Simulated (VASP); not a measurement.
Set up this calculation in VASP 6.6.1, as the native input.

* Task: single point
* Functional: LDA
* Potentials or basis: VASP PAW LDA potentials, release 64 (Sb)
* Cutoff: 500 eV
* k mesh: 9 × 9 × 9
* Occupations: fermi-dirac, width 0.05 eV
* Spin: no spin polarisation
* Dipole correction: no
* Further INCAR settings: ALGO = Normal; EDIFF = 1e-06; NBANDS = 12

The structure of Sb lies in POSCAR:

```
Sb
1.0
    2.1595420000      1.2468120000      3.6863800000
   -2.1595420000      1.2468120000      3.6863800000
    0.0000000000     -2.4936250000      3.6863800000
Sb
2
Direct
    0.2360160000      0.2360160000      0.2360170000
    0.7639830000      0.7639830000      0.7639840000
```

These files were run (other wordings do the same):

INCAR

```
PREC     = Accurate       # precision mode
ENCUT    = 500            # plane-wave cutoff, eV
EDIFF    = 1E-6           # SCF threshold, eV
ISMEAR   = -1             # smearing method
SIGMA    = 0.05           # smearing width, eV
LREAL    = F              # projectors in reciprocal space
LASPH    = T              # aspherical terms in the spheres
NELM     = 120            # most SCF steps
ALGO     = Normal         # electronic algorithm
ISIF     = 2              # what is computed and relaxed
LWAVE    = F              # write WAVECAR
LCHARG   = T              # write CHGCAR
GGA      = CA             # functional
LELF     = T              # ELF
LVHAR    = T            
NBANDS   = 12             # bands
GGA_COMPAT= F
```

KPOINTS

```
regular mesh
0
Gamma
  9 9 9
```

Potentials or basis: VASP PAW LDA potentials, release 64 (Sb).

Command:

```console
$ cat potpaw_LDA.64/Sb/POTCAR > POTCAR
$ mpirun -np 1 vasp_std > vasp.out
```

Results of the run:

- Pressure: -0.9 GPa
- Largest force: 0.064 eV/Å

It took 40 s on 1 thread of Intel(R) Xeon(R) Processor (Emerald Rapids), on a shared host, peak memory 0.18 GiB.
